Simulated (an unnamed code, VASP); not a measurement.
One calculation of TiSi3O8, two programs

```
Ti Si O
1.0
     3.05766   -3.00571    0.00000
     3.05766    3.00571    0.00000
     0.00000    0.00000    5.50391
Ti Si O
1 3 8
Direct
  0.50000 0.50000 0.00000
  0.00000 0.00000 0.74408
  0.50000 0.50000 0.50000
  0.00000 0.00000 0.25592
  0.18155 0.18155 0.00000
  0.81845 0.81845 0.00000
  0.70094 0.29906 0.73203
  0.29906 0.70094 0.73203
  0.19451 0.19451 0.50000
  0.80549 0.80549 0.50000
  0.70094 0.29906 0.26797
  0.29906 0.70094 0.26797
```

Alike in both runs: task single point; functional PBE; k mesh 6 × 6 × 6; occupations fermi-dirac, width 0.02 eV; no spin polarisation.

|  | VASP | unnamed code |
| --- | --- | --- |
| version | VASP 6.6.1 | unnamed code |
| potentials or method | VASP PAW PBE potentials, release 64 (Ti_sv, Si, O) | plane waves, PAW |
| plane-wave cutoff (eV) | 520 | 420 |
| valence electrons in the cell | 72 | 72 |

|  | VASP | unnamed code | unnamed code less VASP |
| --- | --- | --- | --- |
| gap on the k mesh at the Fermi level (eV) | 1.76 | 1.79 | +0.027 |
| pressure (GPa) | 8.6 | 8.3 | -0.33 |
| rms of the force components (eV/Å) | 0.050 | 0.049 | -0.0015 |

How long it took:

- unnamed code: 3.3 s of wall time on 1 NVIDIA H100 GPU, with 2 threads of an AMD EPYC 7R13 (Zen 3).

Each run was timed once on a host shared with other jobs, which can slow it. A time includes anything else that the run computed. The unnamed code was a development build. These times show the scale of the cost.
